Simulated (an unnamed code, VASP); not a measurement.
Two plane-wave programs on Al2Ru

```xyz
6
Lattice="0.0000 3.9876 4.3851 2.3506 0.0000 4.3851 2.3506 3.9876 0.0000" Properties=species:S:1:pos:R:3 pbc="T T T"
Al    1.2045    0.6296    2.2331
Al    1.2045    3.3580    2.1520
Al    2.3798    1.3642    4.4257
Al    2.3798    6.6111    4.3445
Ru    3.5103    5.9815    6.5776
Ru    2.3350    3.9876    4.3851
```

Change from the starting cell: mode 4 (132.7 1/cm) frozen in, largest displacement +0.050 Å.

Alike in both runs: task single point; functional PBEsol; k mesh 10 × 10 × 10; occupations gaussian, width 0.03 eV; no spin polarisation.

```csv
,VASP,unnamed code
version,VASP 6.6.1,unnamed code
potentials or method,"VASP PAW PBE potentials, release 64 (Al, Ru_pv)","scalar-relativistic, plane waves, PAW"
plane-wave cutoff (eV),500,420
valence electrons in the cell,40,44
```

|  | VASP | unnamed code | unnamed code less VASP |
| --- | --- | --- | --- |
| gap on the k mesh at the Fermi level (eV) | 0.08 | 0.08 | 0.000 |
| least direct gap on the mesh (eV) | 1.23 | 1.23 | +0.001 |
| pressure (GPa) | 0.2 | 0.1 | -0.12 |
| traceless stress, the component that is largest in VASP (GPa) | 0.07 | 0.08 | +0.005 |
| rms of the force components (eV/Å) | 0.055 | 0.054 | -0.0003 |

VASP's potentials were made for PBE, not for PBEsol. Atom by atom the forces differ by 0.000 eV/Å (rms over components). VASP's potentials hold 40 valence electrons a cell and the unnamed code's 44, so a difference there can come from the potentials and not from the codes.

How long it took:

|  | VASP | unnamed code |
| --- | --- | --- |
| wall time | not given | 8.3 s |
| run on | 1 core | 2 threads |
| processor | virtual AMD Turin | Intel Xeon 6975P-C (Granite Rapids) |
| launch command | `mpirun -np 1 vasp_std > vasp.out` | `dft run input.yaml --threads 2 --pin off --max-ram 5120MiB --backend cpu --events-out ev --progress --plain --runs-dir out` |

Each time is that of a single run on a host shared with other jobs, which can slow it. A time includes anything else that the run computed. The unnamed code was a development build. These times show the scale of the cost.
